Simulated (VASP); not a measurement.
# BaTiO3 (R3m) in VASP: notebook

BaTiO3 is run at these levels: PBE; tasks: single point.

All numbers are computed with VASP 6.6.1; they aren't measurements. Logs are shortened: lines on timing, memory, paths and dates and some standing lists are left out, and cuts for length are marked.

### Step 1. The cell of the first run

It takes space group R3m (No. 160, trigonal). Conventional cell: a = 5.684 Å, b = 5.684 Å, c = 6.962 Å, α = 90.00°, β = 90.00°, γ = 120.00°. Within 3.7 Å of Ba (site symmetry 3m) lie 12 O at 2.84 Å and 7 Ti at 3.11 to 3.62 Å. Within 2.4 Å of Ti (site symmetry 3m) lie 6 O at 1.82 to 2.25 Å. O (site symmetry m) has 2 Ti at 1.82 to 2.25 Å within 2.4 Å.

### Step 2. Single point, PBE (atom 2 (Ti) moved +0.375 Å along Cartesian [1 1 1])

INCAR

```
PREC = Accurate
ENCUT = 520
EDIFF = 1E-6
ISMEAR = 0
SIGMA = 0.05
LREAL = F
LASPH = T
NELM = 60
ALGO = Normal
ISIF = 2
LWAVE = F
LCHARG = F
GGA = PE
NBANDS = 28
```

KPOINTS

```
Automatic mesh
0
Gamma
  8 8 8
```

POSCAR

```
BaTiO3
1.0
    4.0192318613      0.0000000000      0.0000000000
    0.0000000000      4.0192318613      0.0000000000
    0.0000000000      0.0000000000      4.0192813205
Ba Ti O
1 1 3
Direct
    0.0000000000      0.0000000000      0.0000000000
    0.5538675942      0.5538675942      0.5538669313
    0.5000000000      0.5000000000      0.0000000000
    0.5000000000      0.0000000000      0.5000000000
    0.0000000000      0.5000000000      0.5000000000
```

Potentials or basis: VASP PAW PBE potentials, release 64 (Ba_sv, Ti_sv, O).

Command:

```console
> cat potpaw_PBE.64/Ba_sv/POTCAR potpaw_PBE.64/Ti_sv/POTCAR potpaw_PBE.64/O/POTCAR > POTCAR
> mpirun -np 1 vasp_std > vasp.out
```

OUTCAR:

```text
PREC = Accurate
   ENCUT = 520
   EDIFF = 1E-6
   ISMEAR = 0
   LREAL = F
   LASPH = T
   NELM = 60
   ISIF = 2
   GGA = PE

 ion  position               nearest neighbor table
   1  0.000  0.000  0.000-   3 2.84   3 2.84   3 2.84   3 2.84   5 2.84   4 2.84   5 2.84   5 2.84
                             5 2.84   4 2.84   4 2.84   4 2.84   2 3.11   2 3.37   2 3.37   2 3.37
   2  0.554  0.554  0.554-   4 1.82   5 1.82   3 1.82   4 2.25   5 2.25   3 2.25   1 3.11   1 3.37
                             1 3.37   1 3.37   1 3.62   1 3.62   1 3.62
   3  0.500  0.500  0.000-   2 1.82   2 2.25   1 2.84   1 2.84   1 2.84   1 2.84
   4  0.500  0.000  0.500-   2 1.82   2 2.25   1 2.84   1 2.84   1 2.84   1 2.84
   5  0.000  0.500  0.500-   2 1.82   2 2.25   1 2.84   1 2.84   1 2.84   1 2.84

  LATTYP: Found a simple tetragonal cell.
 ALAT       =     4.0192318613
 C/A-ratio  =     1.0000123056

  Lattice vectors:

 A1 = (   4.0192318613,   0.0000000000,   0.0000000000)
 A2 = (   0.0000000000,   4.0192318613,   0.0000000000)
 A3 = (   0.0000000000,   0.0000000000,   4.0192813205)

Analysis of symmetry for initial positions (statically):
=====================================================================
 Subroutine PRICEL returns:
 Original cell was already a primitive cell.

 Routine SETGRP: Setting up the symmetry group for a
 simple tetragonal supercell.

 Subroutine GETGRP returns: Found  2 space group operations
 (whereof  2 operations were pure point group operations)
 out of a pool of 16 trial point group operations.

The static configuration has the point symmetry C_1h.

Analysis of symmetry for dynamics (positions and initial velocities):
=====================================================================
 Subroutine PRICEL returns:
 Original cell was already a primitive cell.

 Routine SETGRP: Setting up the symmetry group for a
 simple tetragonal supercell.

 Subroutine GETGRP returns: Found  2 space group operations
 (whereof  2 operations were pure point group operations)
 out of a pool of 16 trial point group operations.

The dynamic configuration has the point symmetry C_1h.

 Subroutine INISYM returns: Found  2 space group operations
 (whereof  2 operations are pure point group operations),
 and found     1 'primitive' translations

----------------------------------------------------------------------------------------

                                     Primitive cell

  volume of cell :      64.9284

  direct lattice vectors                    reciprocal lattice vectors
     4.019231861  0.000000000  0.000000000     0.248803760  0.000000000  0.000000000
     0.000000000  4.019231861  0.000000000     0.000000000  0.248803760  0.000000000
     0.000000000  0.000000000  4.019281321     0.000000000  0.000000000  0.248800698

  length of vectors
     4.019231861  4.019231861  4.019281321     0.248803760  0.248803760  0.248800698

  position of ions in fractional coordinates (direct lattice)
     0.000000000  0.000000000  0.000000000
     0.553867594  0.553867594  0.553866931
     0.500000000  0.500000000  0.000000000
     0.500000000  0.000000000  0.500000000
     0.000000000  0.500000000  0.500000000

  ion indices of the primitive-cell ions
   primitive index   ion index
                 1           1
                 2           2
                 3           3
                 4           4
                 5           5

----------------------------------------------------------------------------------------

 KPOINTS: Automatic mesh

Automatic generation of k-mesh.
 Grid dimensions read from file:
 generate k-points for:    8    8    8

 Generating k-lattice:

  Cartesian coordinates                     Fractional coordinates (reciprocal lattice)
     0.031100470  0.000000000  0.000000000     0.125000000  0.000000000  0.000000000
     0.000000000  0.031100470  0.000000000     0.000000000  0.125000000  0.000000000
     0.000000000  0.000000000  0.031100087     0.000000000  0.000000000  0.125000000

  Length of vectors
     0.031100470  0.031100470  0.031100087

  Shift w.r.t. Gamma in fractional coordinates (k-lattice)
     0.000000000  0.000000000  0.000000000

 Subroutine IBZKPT returns following result:
 ===========================================

 Found    150 irreducible k-points:

 Following reciprocal coordinates:
            Coordinates               Weight
  0.000000  0.000000  0.000000      1.000000
  0.125000  0.000000  0.000000      4.000000
  0.250000  0.000000  0.000000      4.000000
  0.375000  0.000000  0.000000      4.000000
  0.500000  0.000000  0.000000      2.000000
  0.125000  0.125000  0.000000      2.000000
[... 16 lines left out ...]
  0.125000  0.000000  0.125000      4.000000
 -0.125000  0.000000  0.125000      4.000000
 [... further k-points ...]
   k-points           NKPTS =    150   k-points in BZ     NKDIM =    150   number of bands    NBANDS=     28
   number of dos      NEDOS =    301   number of ions     NIONS =      5
   total plane-waves  NPLWV =  27000
   dimension x,y,z NGX =    30 NGY =   30 NGZ =   30
   dimension x,y,z NGXF=    60 NGYF=   60 NGZF=   60
   ions per type =               1   1   3
   NGX,Y,Z   is equivalent  to a cutoff of  12.41, 12.41, 12.41 a.u.
   NGXF,Y,Z  is equivalent  to a cutoff of  24.82, 24.82, 24.82 a.u.
 SYSTEM =  unknown system
   PREC   = accura    normal or accurate (medium, high low for compatibility)
   ISTART =      0    job   : 0-new  1-cont  2-samecut
   ICHARG =      2    charge: 1-file 2-atom 10-const
   ISPIN  =      1    spin polarized calculation?
   LNONCOLLINEAR =      F non collinear calculations
   LSORBIT =      F    spin-orbit coupling
   LASPH  =      T    aspherical Exc in radial PAW
   ENCUT  =  520.0 eV  38.22 Ry    6.18 a.u.   7.47  7.47  7.47*2*pi/ulx,y,z
   NELM   =     60;   NELMIN=  2; NELMDL= -5     # of ELM steps
   EDIFF  = 0.1E-05   stopping-criterion for ELM
   LREAL  =      F    real-space projection
   EDIFFG = 0.1E-04   stopping-criterion for IOM
   NSW    =      0    number of steps for IOM
   IBRION =     -1    ionic relax: 0-MD 1-quasi-New 2-CG
   NFREE  =      0    steps in history (QN), initial steepest desc. (CG)
   ISIF   =      2    stress and relaxation
   ISYM   =      2    0-nonsym 1-usesym 2-fastsym
   POTIM  = 0.5000    time-step for ionic-motion
   TEBEG  =    0.0;   TEEND  =   0.0 temperature during run
   PSTRESS=    0.0 pullay stress
   NELECT =      40.0000    total number of electrons
   NUPDOWN=      -1.0000    fix difference up-down
   EMIN   =  10.00;   EMAX   =-10.00  energy-range for DOS
   EFERMI =   0.00;   METHOD = LEGACY
   ISMEAR =     0;   SIGMA  =   0.05  broadening in eV -4-tet -1-fermi 0-gaus
   EFERMI_NEDOS =   21; number of points for ismear=-14 and -15
   IALGO  =     38    algorithm
   IMIX   =      4    mixing-type and parameters
     AMIX     =   0.40;   BMIX     =  1.00
     AMIX_MAG =   1.60;   BMIX_MAG =  1.00
  volume/ion in A,a.u.               =      12.99        87.63
  Fermi-wavevector in a.u.,A,eV,Ry     =   1.392996  2.632381 26.401274  1.940439
  Thomas-Fermi vector in A             =   2.516685
   LORBIT       =      0    0 simple, 1 ext, 2 COOP (PROOUT), +10 PAW based schemes
   GGA     = PE    functional components
   LHFCALC =     F    Hartree Fock is set to
   AEXX    =    0.0000 exact exchange contribution
   IVDW    =     0    specifies the selected vdW correction
   LEPSILON=     F    determine dielectric tensor
   LRPA    =     F    only Hartree local field effects (RPA)
 non-spin polarized calculation
 Gauss-broadening in eV      SIGMA  =   0.05
  energy-cutoff  :      520.00
  volume of cell :       64.93
 maximum number of plane-waves:      1775
 NGX is ok and might be reduce to    30

 number of electron      39.9999980 magnetization

 Free energy of the ion-electron system (eV)
  ---------------------------------------------------
  ext. energy  EPLUGINS =         0.00000000
  ---------------------------------------------------
  free energy    TOTEN  =       -39.71019292 eV

  energy without entropy =      -39.71019292  energy(sigma->0) =      -39.71019292

 E-fermi :   3.9376     XC(G=0): -11.1564

 val. band max:        3.6053088815   @ k =   0.5000   0.5000   0.5000
 cond. band min:       6.7416463508   @ k =  -0.1250   0.0000   0.1250
 fundamental gap:      3.1363374693
 Fermi energy:         3.9375719186

 k-point     1 :       0.0000    0.0000    0.0000
  band No.  band energies     occupation
      1     -52.3068      2.00000
      2     -28.6216      2.00000
      3     -28.6216      2.00000
      4     -28.6175      2.00000
      5     -21.2606      2.00000
      6     -13.1137      2.00000
[... 20 lines left out ...]
     27       8.8282      0.00000
     28      10.8303      0.00000

 k-point     2 :       0.1250    0.0000    0.0000
  band No.  band energies     occupation
      1     -52.3067      2.00000
      2     -28.6282      2.00000
      3     -28.6214      2.00000
      4     -28.6180      2.00000
      5     -21.2449      2.00000
      6     -13.1210      2.00000
[... 20 lines left out ...]
     27       9.1403      0.00000
     28      11.2040      0.00000

 k-point     3 :       0.2500    0.0000    0.0000
  band No.  band energies     occupation
      1     -52.3063      2.00000
      2     -28.6456      2.00000
      3     -28.6207      2.00000
      4     -28.6174      2.00000
      5     -21.2066      2.00000
      6     -13.1738      2.00000
[... 20 lines left out ...]
     27       9.7226      0.00000
     28      12.0566      0.00000

 k-point     4 :       0.3750    0.0000    0.0000
  band No.  band energies     occupation
      1     -52.3060      2.00000
      2     -28.6632      2.00000
      3     -28.6200      2.00000
      4     -28.6166      2.00000
      5     -21.1676      2.00000
      6     -13.2634      2.00000
[... 578 lines left out ...]
     27       9.1402      0.00000
     28      11.2040      0.00000

 k-point    23 :       0.1250    0.0000    0.1250
  band No.  band energies     occupation
      1     -52.3065      2.00000
      2     -28.6285      2.00000
      3     -28.6267      2.00000
      4     -28.6189      2.00000
      5     -21.2301      2.00000
      6     -13.1162      2.00000
[... 20 lines left out ...]
     27       9.3199      0.00000
     28      11.4167      0.00000

 k-point    24 :      -0.1250    0.0000    0.1250
  band No.  band energies     occupation
      1     -52.3065      2.00000
      2     -28.6295      2.00000
      3     -28.6260      2.00000
      4     -28.6188      2.00000
      5     -21.2299      2.00000
      6     -13.1151      2.00000
[... 20 lines left out ...]
     27       9.3597      0.00000
     28      11.4660      0.00000

 [... further k-points ...]
[... 5 lines left out ...]
  --------------------------------------------------------------------------------------
  -------------------------------------------------------------------------------------
  Total        3.6797075      3.6797075      3.6787308      0.5580735      0.5581574      0.5581561
  in kB       90.8007336     90.8007336     90.7766315     13.7710636     13.7731337     13.7731015
  external PRESSURE =      90.7926996 kB  Pullay stress =       0.0000000 kB

 VOLUME and BASIS-vectors are now :
 -----------------------------------------------------------------------------
  energy-cutoff  :      520.00
  volume of cell :       64.93
      direct lattice vectors                 reciprocal lattice vectors
     4.019231861  0.000000000  0.000000000     0.248803760  0.000000000  0.000000000
     0.000000000  4.019231861  0.000000000     0.000000000  0.248803760  0.000000000
     0.000000000  0.000000000  4.019281321     0.000000000  0.000000000  0.248800698

 POSITION                                       TOTAL-FORCE (eV/Angst)
 -----------------------------------------------------------------------------------
      0.00000      0.00000      0.00000         0.814992      0.814992      0.815024
      2.22612      2.22612      2.22615        -1.585279     -1.585279     -1.584909
      2.00962      2.00962      0.00000         0.247156      0.247156      0.275650
      2.00962      0.00000      2.00964         0.247094      0.276036      0.247118
      0.00000      2.00962      2.00964         0.276036      0.247094      0.247118
 -----------------------------------------------------------------------------------
    total drift:                                0.000226      0.000226      0.000159

  FREE ENERGIE OF THE ION-ELECTRON SYSTEM (eV)
  ---------------------------------------------------
  free  energy   TOTEN  =       -39.7101929150 eV

  energy  without entropy=      -39.7101929150  energy(sigma->0) =      -39.71019292
```

Wall time 1.9 min (1 thread of Intel Xeon 6975P-C (Granite Rapids), shared host); peak memory 0.37 GiB.

What came out:

- Free energy: -39.7102 eV
- Pressure: 9.1 GPa
- Largest force: 2.746 eV/Å
- Band gap on the k mesh: 3.14 eV (least direct gap 3.73 eV)

Forces on the atoms (eV/Å):
```
Ba   0.815  0.815  0.815
Ti  -1.585 -1.585 -1.585
O    0.247  0.247  0.276
O    0.247  0.276  0.247
O    0.276  0.247  0.247
```

Caveat: the cell differs from its parent crystal (atom 2 (Ti) moved +0.375 Å along Cartesian [1 1 1]); the cell stands under pressure; spin-orbit coupling is left out, which moves the levels of the heavy elements; forces of over 1 eV/Å act on the atoms, so gaps and moduli don't describe the material at rest. A k mesh can miss the band edges.

### Step 3. Single point, PBE (atom 2 (Ti) moved +0.225 Å along Cartesian [1 1 1])

INCAR

```
ALGO = Normal
EDIFF = 1E-7
ENCUT = 520
GGA = PE
ISIF = 2
ISMEAR = 0
LASPH = True
LCHARG = True
LELF = True
LREAL = False
LVHAR = True
LWAVE = False
NBANDS = 28
NELM = 80
PREC = Accurate
SIGMA = 0.05
```

KPOINTS

```
k-points
0
Gamma
  8 8 8
```

POSCAR: that of step 2 with these lines changed.

```diff
@@ -9,3 +9,3 @@
     0.0000000000      0.0000000000      0.0000000000
-    0.5538675942      0.5538675942      0.5538669313
+    0.5323205565      0.5323205565      0.5323201588
     0.5000000000      0.5000000000      0.0000000000
```

Potentials or basis: VASP PAW PBE potentials, release 64 (Ba_sv, Ti_sv, O).

Command:

```console
> cat potpaw_PBE.64/Ba_sv/POTCAR potpaw_PBE.64/Ti_sv/POTCAR potpaw_PBE.64/O/POTCAR > POTCAR
> mpirun -np 1 vasp_std > vasp.out
```

Wall time 2.1 min (1 thread of Intel Xeon 6975P-C (Granite Rapids), shared host); peak memory 0.37 GiB.

Results (log left out):

```yaml
Free_energy: -39.9529 eV
Pressure: 4.4 GPa
Largest_force: 0.790 eV/Å
Band_gap_on_the_k_mesh: 2.39 eV (least direct gap 2.84 eV)
```

Forces in eV/Å, atoms in the order of the input:
```
Ba   0.456  0.456  0.456
Ti  -0.395 -0.395 -0.395
O    0.133  0.133 -0.328
O    0.133 -0.327  0.133
O   -0.327  0.133  0.133
```

Stress tensor (GPa, compression positive):
```
4.37 0.79 0.79
0.79 4.37 0.79
0.79 0.79 4.37
```

Levels at points of the mesh, in eV from the valence-band top:
| k point | band 18 | band 19 | band 20 | band 21 | band 22 | band 23 |
| --- | --- | --- | --- | --- | --- | --- |
| (0.00, 0.00, 0.00) | -0.54 | -0.45 | -0.45 | 2.39 | 2.39 | 2.55 |
| (0.50, 0.00, 0.00) | -1.61 | -1.01 | -0.84 | 2.60 | 3.66 | 3.83 |
| (0.50, 0.50, 0.00) | -0.93 | -0.88 | -0.10 | 3.75 | 3.78 | 4.10 |
| (0.00, 0.00, 0.50) | -1.61 | -1.01 | -0.84 | 2.60 | 3.66 | 3.83 |
| (0.50, 0.00, 0.50) | -0.93 | -0.88 | -0.10 | 3.75 | 3.78 | 4.10 |
| (0.50, 0.50, 0.50) | -0.01 | -0.01 | 0.00 | 4.06 | 4.35 | 4.35 |

Caveat: the cell differs from its parent crystal (atom 2 (Ti) moved +0.225 Å along Cartesian [1 1 1]); the cell stands under pressure; spin-orbit coupling is left out, which moves the levels of the heavy elements.
